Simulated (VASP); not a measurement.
# MnO2 (Fd-3m) in VASP: a series of runs

Aim: see how the results for MnO2 move with the level of theory and the settings. Levels: PBEsol, PBEsol+D4, PBEsol+D3(BJ). Tasks: single point.

Program: VASP 6.6.1. These are calculated values, not measurements. Logs are shortened: lines on timing, memory, paths and dates and some standing lists are left out, and cuts for length are marked.

**1. The cell of the first run**

It takes space group Fd-3m (No. 227, cubic). The conventional cell has a = 8.040 Å, b = 8.040 Å, c = 8.040 Å, α = 90.00°, β = 90.00°, γ = 90.00°. Within 2.5 Å of Mn (site symmetry -3m) lie 6 O at 1.90 Å. Within 2.6 Å of O (site symmetry 3m) lie 3 Mn at 1.90 Å and 3 O at 2.52 Å.

**2. Single point, PBEsol**

INCAR reads:

```
  PREC = Accurate
  ENCUT = 520
  EDIFF = 1E-6
  ISMEAR = -1
  SIGMA = 0.05
  LREAL = F
  LASPH = T
  NELM = 60
  ALGO = Normal
  ISIF = 2
  LWAVE = F
  LCHARG = F
  GGA = PS
  NBANDS = 62
```

KPOINTS reads:

```
Automatic mesh
0
Gamma
  6 6 6
```

POSCAR reads:

```
MnO2
1.0
    0.0000000000      4.0199925062      4.0199925062
    4.0199925062      0.0000000000      4.0199925062
    4.0199925062      4.0199925062      0.0000000000
Mn O
4 8
Direct
    0.1250000000      0.1250000000      0.1250000000
    0.1250000000      0.1250000000      0.6250000000
    0.6250000000      0.1250000000      0.1250000000
    0.1250000000      0.6250000000      0.1250000000
    0.3609537633      0.3609537633      0.3609537633
    0.3609537633      0.3609537633      0.9171387100
    0.9171387100      0.3609537633      0.3609537633
    0.3609537633      0.9171387100      0.3609537633
    0.8890462367      0.8890462367      0.3328612900
    0.8890462367      0.8890462367      0.8890462367
    0.8890462367      0.3328612900      0.8890462367
    0.3328612900      0.8890462367      0.8890462367
```

Potentials or basis: VASP PAW PBE potentials, release 64 (Mn_pv, O).

The run is started by

```sh
$ cat potpaw_PBE.64/Mn_pv/POTCAR potpaw_PBE.64/O/POTCAR > POTCAR
$ mpirun -np 1 vasp_std > vasp.out
```

OUTCAR:

```text
PREC = Accurate
   ENCUT = 520
   EDIFF = 1E-6
   ISMEAR = -1
   LREAL = F
   LASPH = T
   NELM = 60
   ISIF = 2
   GGA = PS

 ion  position               nearest neighbor table
   1  0.125  0.125  0.125-   6 1.90   7 1.90   8 1.90   9 1.90  11 1.90  12 1.90   2 2.84   3 2.84
                             4 2.84   2 2.84   4 2.84   3 2.84
   2  0.125  0.125  0.625-   5 1.90  10 1.90   8 1.90   7 1.90  11 1.90  12 1.90   1 2.84   1 2.84
                             3 2.84   4 2.84   4 2.84   3 2.84
   3  0.625  0.125  0.125-   5 1.90  10 1.90   8 1.90   9 1.90   6 1.90  11 1.90   1 2.84   2 2.84
                             4 2.84   1 2.84   2 2.84   4 2.84
   4  0.125  0.625  0.125-   5 1.90  10 1.90   7 1.90   9 1.90   6 1.90  12 1.90   1 2.84   2 2.84
                             1 2.84   2 2.84   3 2.84   3 2.84
   5  0.361  0.361  0.361-   2 1.90   3 1.90   4 1.90
   6  0.361  0.361  0.917-   1 1.90   3 1.90   4 1.90
   7  0.917  0.361  0.361-   1 1.90   2 1.90   4 1.90
   8  0.361  0.917  0.361-   1 1.90   2 1.90   3 1.90
   9  0.889  0.889  0.333-   1 1.90   3 1.90   4 1.90
  10  0.889  0.889  0.889-   2 1.90   3 1.90   4 1.90
  11  0.889  0.333  0.889-   1 1.90   2 1.90   3 1.90
  12  0.333  0.889  0.889-   1 1.90   2 1.90   4 1.90

  LATTYP: Found a face centered cubic cell.
 ALAT       =     8.0399850124

  Lattice vectors:

 A1 = (   0.0000000000,   4.0199925062,   4.0199925062)
 A2 = (   4.0199925062,   0.0000000000,   4.0199925062)
 A3 = (   4.0199925062,   4.0199925062,   0.0000000000)

Analysis of symmetry for initial positions (statically):
=====================================================================
 Subroutine PRICEL returns:
 Original cell was already a primitive cell.

 Routine SETGRP: Setting up the symmetry group for a
 face centered cubic supercell.

 Subroutine GETGRP returns: Found 48 space group operations
 (whereof 24 operations were pure point group operations)
 out of a pool of 48 trial point group operations.

The static configuration has the point symmetry T_d .
 The point group associated with its full space group is O_h .

Analysis of symmetry for dynamics (positions and initial velocities):
=====================================================================
 Subroutine PRICEL returns:
 Original cell was already a primitive cell.

 Routine SETGRP: Setting up the symmetry group for a
 face centered cubic supercell.

 Subroutine GETGRP returns: Found 48 space group operations
 (whereof 24 operations were pure point group operations)
 out of a pool of 48 trial point group operations.

The dynamic configuration has the point symmetry T_d .
 The point group associated with its full space group is O_h .

 Subroutine INISYM returns: Found 48 space group operations
 (whereof 24 operations are pure point group operations),
 and found     1 'primitive' translations

----------------------------------------------------------------------------------------

                                     Primitive cell

  volume of cell :     129.9289

  direct lattice vectors                    reciprocal lattice vectors
     0.000000000  4.019992506  4.019992506    -0.124378341  0.124378341  0.124378341
     4.019992506  0.000000000  4.019992506     0.124378341 -0.124378341  0.124378341
     4.019992506  4.019992506  0.000000000     0.124378341  0.124378341 -0.124378341

  length of vectors
     5.685127923  5.685127923  5.685127923     0.215429607  0.215429607  0.215429607

  position of ions in fractional coordinates (direct lattice)
     0.125000000  0.125000000  0.125000000
     0.125000000  0.125000000  0.625000000
     0.625000000  0.125000000  0.125000000
     0.125000000  0.625000000  0.125000000
     0.360953763  0.360953763  0.360953763
     0.360953763  0.360953763  0.917138710
     0.917138710  0.360953763  0.360953763
     0.360953763  0.917138710  0.360953763
     0.889046237  0.889046237  0.332861290
     0.889046237  0.889046237  0.889046237
     0.889046237  0.332861290  0.889046237
     0.332861290  0.889046237  0.889046237

  ion indices of the primitive-cell ions
   primitive index   ion index
                 1           1
                 2           2
                 3           3
                 4           4
                 5           5
                 6           6
                 7           7
                 8           8
                 9           9
                10          10
                11          11
                12          12

----------------------------------------------------------------------------------------

 KPOINTS: Automatic mesh

Automatic generation of k-mesh.
 Grid dimensions read from file:
 generate k-points for:    6    6    6

 Generating k-lattice:

  Cartesian coordinates                     Fractional coordinates (reciprocal lattice)
    -0.020729724  0.020729724  0.020729724     0.166666667  0.000000000  0.000000000
     0.020729724 -0.020729724  0.020729724     0.000000000  0.166666667  0.000000000
     0.020729724  0.020729724 -0.020729724     0.000000000  0.000000000  0.166666667

  Length of vectors
     0.035904934  0.035904934  0.035904934

  Shift w.r.t. Gamma in fractional coordinates (k-lattice)
     0.000000000  0.000000000  0.000000000

 Subroutine IBZKPT returns following result:
 ===========================================

 Found     16 irreducible k-points:

 Following reciprocal coordinates:
            Coordinates               Weight
  0.000000  0.000000  0.000000      1.000000
  0.166667  0.000000  0.000000      8.000000
  0.333333  0.000000  0.000000      8.000000
  0.500000  0.000000  0.000000      4.000000
  0.166667  0.166667  0.000000      6.000000
  0.333333  0.166667  0.000000     24.000000
[... 8 lines left out ...]
 -0.333333  0.333333  0.166667     24.000000
 -0.333333  0.500000  0.166667     12.000000
   k-points           NKPTS =     16   k-points in BZ     NKDIM =     16   number of bands    NBANDS=     62
   number of dos      NEDOS =    301   number of ions     NIONS =     12
   total plane-waves  NPLWV =  74088
   dimension x,y,z NGX =    42 NGY =   42 NGZ =   42
   dimension x,y,z NGXF=    84 NGYF=   84 NGZF=   84
   ions per type =               4   8
   NGX,Y,Z   is equivalent  to a cutoff of  12.28, 12.28, 12.28 a.u.
   NGXF,Y,Z  is equivalent  to a cutoff of  24.56, 24.56, 24.56 a.u.
 SYSTEM =  unknown system
   PREC   = accura    normal or accurate (medium, high low for compatibility)
   ISTART =      0    job   : 0-new  1-cont  2-samecut
   ICHARG =      2    charge: 1-file 2-atom 10-const
   ISPIN  =      1    spin polarized calculation?
   LNONCOLLINEAR =      F non collinear calculations
   LSORBIT =      F    spin-orbit coupling
   LASPH  =      T    aspherical Exc in radial PAW
   ENCUT  =  520.0 eV  38.22 Ry    6.18 a.u.  10.57 10.57 10.57*2*pi/ulx,y,z
   NELM   =     60;   NELMIN=  2; NELMDL= -5     # of ELM steps
   EDIFF  = 0.1E-05   stopping-criterion for ELM
   LREAL  =      F    real-space projection
   EDIFFG = 0.1E-04   stopping-criterion for IOM
   NSW    =      0    number of steps for IOM
   IBRION =     -1    ionic relax: 0-MD 1-quasi-New 2-CG
   NFREE  =      0    steps in history (QN), initial steepest desc. (CG)
   ISIF   =      2    stress and relaxation
   ISYM   =      2    0-nonsym 1-usesym 2-fastsym
   POTIM  = 0.5000    time-step for ionic-motion
   TEBEG  =    0.0;   TEEND  =   0.0 temperature during run
   PSTRESS=    0.0 pullay stress
   NELECT =     100.0000    total number of electrons
   NUPDOWN=      -1.0000    fix difference up-down
   EMIN   =  10.00;   EMAX   =-10.00  energy-range for DOS
   EFERMI =   0.00;   METHOD = LEGACY
   ISMEAR =    -1;   SIGMA  =   0.05  broadening in eV -4-tet -1-fermi 0-gaus
   EFERMI_NEDOS =   21; number of points for ismear=-14 and -15
   IALGO  =     38    algorithm
   IMIX   =      4    mixing-type and parameters
     AMIX     =   0.40;   BMIX     =  1.00
     AMIX_MAG =   1.60;   BMIX_MAG =  1.00
  volume/ion in A,a.u.               =      10.83        73.07
  Fermi-wavevector in a.u.,A,eV,Ry     =   1.500282  2.835122 30.624623  2.250846
  Thomas-Fermi vector in A             =   2.611803
   LORBIT       =      0    0 simple, 1 ext, 2 COOP (PROOUT), +10 PAW based schemes
   GGA     = PS    functional components
   LHFCALC =     F    Hartree Fock is set to
   AEXX    =    0.0000 exact exchange contribution
   IVDW    =     0    specifies the selected vdW correction
   LEPSILON=     F    determine dielectric tensor
   LRPA    =     F    only Hartree local field effects (RPA)
 non-spin polarized calculation
  energy-cutoff  :      520.00
  volume of cell :      129.93
 maximum number of plane-waves:      3521
   NGX = 21   NGY = 21   NGZ = 21

 number of electron     100.0000000 magnetization

 number of electron      99.9999939 magnetization

 Free energy of the ion-electron system (eV)
  ---------------------------------------------------
  ext. energy  EPLUGINS =         0.00000000
  ---------------------------------------------------
  free energy    TOTEN  =       -95.86367653 eV

  energy without entropy =      -95.68716296  energy(sigma->0) =      -95.77541974

 E-fermi :   3.4742     XC(G=0): -11.0814

 val. band max:        3.4661400288   @ k =  -0.1667   0.1667   0.0000
 cond. band min:       3.4816484133   @ k =   0.3333   0.1667   0.0000
 fundamental gap:      0.0155083845
 Fermi energy:         3.4741573933

 k-point     1 :       0.0000    0.0000    0.0000
  band No.  band energies     occupation
      1     -45.5336      2.00000
      2     -45.3707      2.00000
      3     -45.3707      2.00000
      4     -45.3707      2.00000
      5     -45.2328      2.00000
      6     -45.2328      2.00000
[... 1029 lines left out ...]
     61       6.1423      0.00000
     62       6.1423      0.00000

------------------------ aborting loop because EDIFF is reached ----------------------------------------

  FORCE on cell =-STRESS in cart. coord.  units (eV):
  Direction    XX          YY          ZZ          XY          YZ          ZX
  --------------------------------------------------------------------------------------
  -------------------------------------------------------------------------------------
  Total       -9.1864136     -9.1864136     -9.1864136      0.0000000     -0.0000000      0.0000000
  in kB     -113.2793773   -113.2793773   -113.2793773      0.0000000     -0.0000000      0.0000000
  external PRESSURE =    -113.2793773 kB  Pullay stress =       0.0000000 kB

 VOLUME and BASIS-vectors are now :
 -----------------------------------------------------------------------------
  energy-cutoff  :      520.00
  volume of cell :      129.93
      direct lattice vectors                 reciprocal lattice vectors
     0.000000000  4.019992506  4.019992506    -0.124378341  0.124378341  0.124378341
     4.019992506  0.000000000  4.019992506     0.124378341 -0.124378341  0.124378341
     4.019992506  4.019992506  0.000000000     0.124378341  0.124378341 -0.124378341

 POSITION                                       TOTAL-FORCE (eV/Angst)
 -----------------------------------------------------------------------------------
      1.00500      1.00500      1.00500         0.000000      0.000000      0.000000
      3.01499      3.01499      1.00500         0.000000      0.000000      0.000000
      1.00500      3.01499      3.01499         0.000000      0.000000      0.000000
      3.01499      1.00500      3.01499         0.000000      0.000000      0.000000
      2.90206      2.90206      2.90206        -0.461971     -0.461971     -0.461971
      5.13792      5.13792      2.90206         0.461971      0.461971     -0.461971
      2.90206      5.13792      5.13792        -0.461971      0.461971      0.461971
      5.13792      2.90206      5.13792         0.461971     -0.461971      0.461971
      4.91206      4.91206      7.14792        -0.461971     -0.461971      0.461971
      7.14792      7.14792      7.14792         0.461971      0.461971      0.461971
      4.91206      7.14792      4.91206        -0.461971      0.461971     -0.461971
      7.14792      4.91206      4.91206         0.461971     -0.461971     -0.461971
 -----------------------------------------------------------------------------------
    total drift:                               -0.000000     -0.000000      0.000000

  FREE ENERGIE OF THE ION-ELECTRON SYSTEM (eV)
  ---------------------------------------------------
  free  energy   TOTEN  =       -95.8636765329 eV

  energy  without entropy=      -95.6871629568  energy(sigma->0) =      -95.77541974
```

Run time: 2.8 min. Hardware: 1 thread of Intel Xeon Platinum 8488C (Sapphire Rapids), shared host; peak memory 0.29 GiB.

What came out:

- Free energy: -95.8637 eV
- Pressure: -11.3 GPa
- Largest force: 0.800 eV/Å
- Band gap on the k mesh: zero (bands 50 and 51 overlap by 0.22 eV)

Forces in eV/Å, atoms in the order of the input:
```
Mn   0.000  0.000  0.000
Mn   0.000  0.000  0.000
Mn   0.000  0.000  0.000
Mn   0.000  0.000  0.000
O   -0.462 -0.462 -0.462
O    0.462  0.462 -0.462
O   -0.462  0.462  0.462
O    0.462 -0.462  0.462
O   -0.462 -0.462  0.462
O    0.462  0.462  0.462
O   -0.462  0.462 -0.462
O    0.462 -0.462 -0.462
```

Levels at points of the mesh, in eV from the Fermi level:
```
           k point  band 46  band 47  band 48  band 49  band 50  band 51  band 52  band 53  band 54  band 55
(0.00, 0.00, 0.00)    -1.49    -0.46    -0.46    -0.46    -0.15    -0.15    -0.15     0.25     0.25     0.25
(0.50, 0.00, 0.00)    -0.85    -0.15    -0.14    -0.14     0.07     0.12     0.12     0.20     0.20     0.28
(0.50, 0.50, 0.00)    -0.45    -0.26    -0.26    -0.12    -0.12     0.19     0.19     0.48     0.48     0.58
```

Caveat: the cell stands under tension; the PAW data sets were made with another functional, which shifts forces and pressure a little; the run has no spin polarisation; semilocal functionals often make such compounds metallic where correlation or magnetic order opens a gap, which also shifts bond lengths. Spin polarisation is off, so any magnetic state and its effect on volume and gap are missing.

**3. Single point, PBEsol+D4, collinear spin, ferromagnetic start**

This run uses another cell than the first one, of 10.57 Å³/atom.

INCAR reads:

```
SYSTEM = MnO2
PREC = Accurate
ENCUT = 520
EDIFF = 1E-6
ISMEAR = -1
SIGMA = 0.05
LREAL = .FALSE.
LASPH = .TRUE.
NELM = 150
ALGO = Normal
ISIF = 2
LWAVE = .FALSE.
LCHARG = .FALSE.
ISPIN = 2
MAGMOM = 4 4 4 4 0 0 0 0 0 0 0 0
LORBIT = 11
LMAXMIX = 4
GGA = PS
IVDW = 13
NBANDS = 66
```

KPOINTS reads:

```
regular mesh
0
G
  6 6 6
  0 0 0
```

POSCAR reads:

```
MnO2
1.0
    0.0000000000      3.9873421630      3.9873421630
    3.9873421630      0.0000000000      3.9873421630
    3.9873421630      3.9873421630      0.0000000000
Mn O
4 8
Direct
    0.1250000000      0.1250000000      0.1250000000
    0.1250000000      0.1250000000      0.6250000000
    0.6250000000      0.1250000000      0.1250000000
    0.1250000000      0.6250000000      0.1250000000
    0.3615548424      0.3615548424      0.3615548424
    0.3615548424      0.3615548424      0.9153354727
    0.9153354727      0.3615548424      0.3615548424
    0.3615548424      0.9153354727      0.3615548424
    0.8884451576      0.8884451576      0.3346645273
    0.8884451576      0.8884451576      0.8884451576
    0.8884451576      0.3346645273      0.8884451576
    0.3346645273      0.8884451576      0.8884451576
```

Potentials or basis: VASP PAW PBE potentials, release 64 (Mn_pv, O).

The run is started by

```sh
$ cat potpaw_PBE.64/Mn_pv/POTCAR potpaw_PBE.64/O/POTCAR > POTCAR
$ mpirun -np 1 vasp_std > vasp.out
```

It took 4.2 min on 1 thread of AMD EPYC 7R13 (Zen 3), shared host; peak memory 0.37 GiB.

The run converged. Its results:

| Property | Result |
| --- | --- |
| Free energy | -101.3372 eV |
| Pressure | 1.0 GPa |
| Largest force | 0.090 eV/Å |
| Band gap on the k mesh | 0.28 eV (least direct gap 0.47 eV) |
| Net moment | 11.99 μB per cell |
| Site moments | Mn +2.80; O +0.06 μB |
| Valence electrons inside the program's atomic spheres | Mn 11.83; O 4.98 |
| Dispersion energy per atom | -0.105 eV |

Forces in eV/Å, atoms in the order of the input:
```
Mn   0.000  0.000  0.000
Mn   0.000  0.000  0.000
Mn   0.000  0.000  0.000
Mn   0.000  0.000  0.000
O    0.052  0.052  0.052
O   -0.052 -0.052  0.052
O    0.052 -0.052 -0.052
O   -0.052  0.052 -0.052
O    0.052  0.052 -0.052
O   -0.052 -0.052 -0.052
O    0.052 -0.052  0.052
O   -0.052  0.052  0.052
```

Levels at points of the mesh, in eV from the valence-band top:
Spin up:
| k point | band 52 | band 53 | band 54 | band 55 | band 56 | band 57 | band 58 | band 59 | band 60 | band 61 |
| --- | --- | --- | --- | --- | --- | --- | --- | --- | --- | --- |
| (0.00, 0.00, 0.00) | -0.95 | -0.66 | -0.66 | -0.66 | -0.19 | 2.68 | 2.68 | 2.68 | 3.09 | 3.09 |
| (0.50, 0.00, 0.00) | -0.58 | -0.36 | -0.36 | -0.34 | -0.07 | 2.39 | 2.39 | 2.40 | 2.40 | 2.42 |
| (0.50, 0.50, 0.00) | -0.21 | -0.08 | -0.08 | -0.03 | -0.03 | 1.87 | 1.87 | 2.29 | 2.29 | 2.63 |
Spin down:
| k point | band 40 | band 41 | band 42 | band 43 | band 44 | band 45 | band 46 | band 47 | band 48 | band 49 |
| --- | --- | --- | --- | --- | --- | --- | --- | --- | --- | --- |
| (0.00, 0.00, 0.00) | -2.09 | -2.09 | -0.78 | -0.78 | -0.78 | 0.28 | 0.28 | 1.48 | 1.48 | 1.48 |
| (0.50, 0.00, 0.00) | -1.80 | -1.73 | -1.73 | -0.87 | -0.87 | 0.97 | 0.97 | 1.78 | 1.78 | 1.96 |
| (0.50, 0.50, 0.00) | -1.88 | -1.71 | -1.71 | -1.22 | -1.22 | 1.36 | 1.36 | 1.67 | 1.67 | 1.88 |

Caveat: the PAW data sets were made with another functional, which shifts forces and pressure a little; only a ferromagnetic start was run, and an antiferromagnetic order may lie lower in energy. A k mesh can miss the band edges.

(Continued in part 2 of 2.)
